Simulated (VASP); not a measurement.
Crystal: HfB.

```
Hf B
1.0
     0.00000    2.31000    2.31000
     2.31000    0.00000    2.31000
     2.31000    2.31000    0.00000
Hf B
1 1
Direct
  0.50000 0.50000 0.50000
  0.00000 0.00000 0.00000
```

| Quantity | Value |
| --- | --- |
| Program | VASP 6.6.1 |
| Task | relaxation of cell and atoms |
| Functional | B3LYP |
| Potentials or basis | VASP PAW PBE potentials, release 64 (Hf_pv, B) |
| Cutoff | 600 eV |
| k mesh | 5 × 5 × 5 |
| Occupations | fermi-dirac, width 0.05 eV |
| Spin | no spin polarisation |

At the start: pressure 35.1 GPa; volume 12.33 Å³/atom.

**Question.** Where does the relaxation end?

**Answer.** Over 18 steps the energy falls by 194.8 meV/atom and the volume is 14.34 Å³/atom (+16.3 %); space group Fm-3m (No. 225, to 0.1 Å) before and after.

Step by step:
```
step  energy change (eV)  largest force (eV/Å)  pressure (GPa)  volume (Å³)
   1              0.0000                0.0000           35.08        24.65
   2              0.2360                0.0000          -24.27        35.59
   3             -0.3886                0.0000           -1.34        28.90
   4             -0.3895                0.0000           -0.20        28.71
   5             -0.3895                0.0000            0.32        28.62
   6             -0.3895                0.0000            0.34        28.63
   7             -0.3895                0.0000            0.36        28.63
   8             -0.3895                0.0000            0.33        28.63
   9             -0.3895                0.0000            0.32        28.63
  10             -0.3895                0.0000            0.32        28.63
  11             -0.3895                0.0000            0.32        28.63
  12             -0.3895                0.0000            0.32        28.63
  13             -0.3895                0.0000            0.32        28.63
  14             -0.3895                0.0000            0.32        28.63
  15             -0.3895                0.0000            0.32        28.64
  16             -0.3895                0.0000            0.28        28.64
  17             -0.3895                0.0000            0.20        28.65
  18             -0.3895                0.0000            0.04        28.68
```

Final structure:
```
Hf B
1.0
     0.00000    2.42949    2.42949
     2.42949    0.00000    2.42949
     2.42949    2.42949    0.00000
Hf B
1 1
Direct
  0.50000 0.50000 0.50000
  0.00000 0.00000 0.00000
```

Caveat: the k points lie up to 0.45 Å⁻¹ apart in the final cell, too coarse for converged energies and pressures of a metal; the volume moved by over 15 % at a fixed basis, so the end points are rough; the PAW data sets were made with another functional, which shifts forces and pressure a little; an odd number of electrons without spin polarisation forces a metal; a magnetic or distorted state may lie lower.

Run time: the B3LYP cell relaxation behind this (2 atoms in its input) took 43 min (wall time) on one MPI rank of Intel Xeon Platinum 8488C (Sapphire Rapids). Command: `mpirun -np 1 vasp_std > vasp.out`. The host was shared, so the time is rough.
